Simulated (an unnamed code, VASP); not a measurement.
# CoBi in VASP and in the unnamed code

INCAR

```
PREC = Accurate
ENCUT = 520
EDIFF = 1E-8
ISMEAR = -1
SIGMA = 0.05
LREAL = F
LASPH = T
NELM = 150
ALGO = Normal
ISIF = 2
LWAVE = F
LCHARG = F
ISPIN = 2
MAGMOM = 2 0
LORBIT = 11
LMAXMIX = 4
GGA = PE
LEFG = T
NBANDS = 23
```

KPOINTS

```
Automatic mesh
0
Gamma
  13 13 13
```

File POSCAR:

```
CoBi
1.0
    0.0000000000      2.7226517207      2.7226517207
    2.7226517207      0.0000000000      2.7226517207
    2.7226517207      2.7226517207      0.0000000000
Co Bi
1 1
Direct
    0.0000000000      0.0000000000      0.0000000000
    0.5000000000      0.5000000000      0.5000000000
```

Input for the unnamed code:

```yaml
crystal:
  lattice:
    - [0.0, 2.7226517207, 2.7226517207]
    - [2.7226517207, 0.0, 2.7226517207]
    - [2.7226517207, 2.7226517207, 0.0]
  atoms:
    - { symbol: Co, position: [0.0, 0.0, 0.0], spin: 2.0 }
    - { symbol: Bi, position: [0.5, 0.5, 0.5] }
magnetization:
  spin_polarized: true
kpoints:
  mp_grid: { grid: [13, 13, 13] }
scf:
  occupations: { method: fermi_dirac, width: 0.05 }
hamiltonian:
  xc: pbe
  pseudopotentials: { kind: paw }
output:
  forces: true
  stress: true
  eigenvalues: true
  efg: { contact_densities: true }
```

Change from the starting cell: volume scaled by 1.025, PAW files.

Alike in both runs: task electric field gradients; functional PBE; k mesh 13 × 13 × 13; occupations fermi-dirac, width 0.05 eV; collinear spin.

|  | VASP | unnamed code |
| --- | --- | --- |
| version | VASP 6.6.1 | unnamed code |
| potentials or method | VASP PAW PBE potentials, release 64 (Co, Bi_d) | PAW with the unnamed code's default frozen-core files, scalar-relativistic |
| plane-wave cutoff (eV) | 520 | 420 |
| valence electrons in the cell | 24 | 32 |

|  | VASP | unnamed code | unnamed code less VASP |
| --- | --- | --- | --- |
| pressure (GPa) | -2.0 | -1.9 | +0.08 |
| net moment per atom (μB) | 0.30 | 0.31 | +0.004 |
| size of the moment on the site where the two differ most (μB) | 0.04 | 0.02 | -0.015 |

Site moments also hang on the region over which each program counts them. With one functional, cell and mesh, what is left measures potentials, basis and numerics. VASP's potentials hold 24 valence electrons a cell and the unnamed code's 32, so a difference there can come from the potentials and not from the codes.

Spin-orbit coupling is off throughout.

Time and hardware:

- unnamed code: 6.6 s of wall time on 1 thread (processor not recorded), started by `dft run input.yaml --threads 1 --pin off --max-ram 3072MiB --backend cpu --events-out ev --progress --plain --runs-dir out`.

Each time is that of a single run on a shared host, so it is rough. A time includes anything else that the run computed. The unnamed code was a development build.
